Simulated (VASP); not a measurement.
# W: single point with PBE

W, a slab with vacuum:

```xyz
3
Lattice="2.7371 0.0000 0.0000 -0.9124 2.5805 0.0000 0.0000 0.0000 31.7067" Properties=species:S:1:pos:R:3 pbc="T T T"
W     0.9122    1.2904   16.6246
W     2.7374   -0.0003   18.8944
W     0.9125    1.2901   21.0842
```

- Program: VASP 6.6.1
- Task: single point
- Functional: PBE
- Potentials or basis: VASP PAW PBE potentials, release 64 (W_sv)
- Cutoff: 400 eV
- k mesh: 14 × 14 × 1
- Occupations: methfessel-paxton, width 0.1 eV
- Spin: no spin polarisation

The largest force is 0.616 eV/Å. The band gap on the k mesh is zero (bands 21 and 22 overlap by 2.05 eV).

Forces in eV/Å, atoms in the order of the input:
```
W    0.002 -0.001  0.616
W   -0.002  0.002 -0.615
W    0.001 -0.001 -0.001
```

Levels at points of the mesh, in eV from the Fermi level:
```
           k point  band 17  band 18  band 19  band 20  band 21  band 22  band 23  band 24  band 25  band 26
(0.00, 0.00, 0.00)    -2.08    -1.60    -1.41    -1.19    -0.67    -0.32     0.59     1.78     2.13     2.15
(0.50, 0.00, 0.00)    -3.08    -2.71    -1.50     0.05     1.44     1.52     2.28     2.33     2.63     3.41
(0.50, 0.50, 0.00)    -2.96    -2.62     0.01     0.30     0.69     1.35     2.36     3.18     3.34     5.36
```

Wall time 8.8 min on 1 thread of Intel Xeon 8481C, on a shared host, peak memory 0.35 GiB.

Caveat: spin-orbit coupling is left out, which moves the levels of the heavy elements.
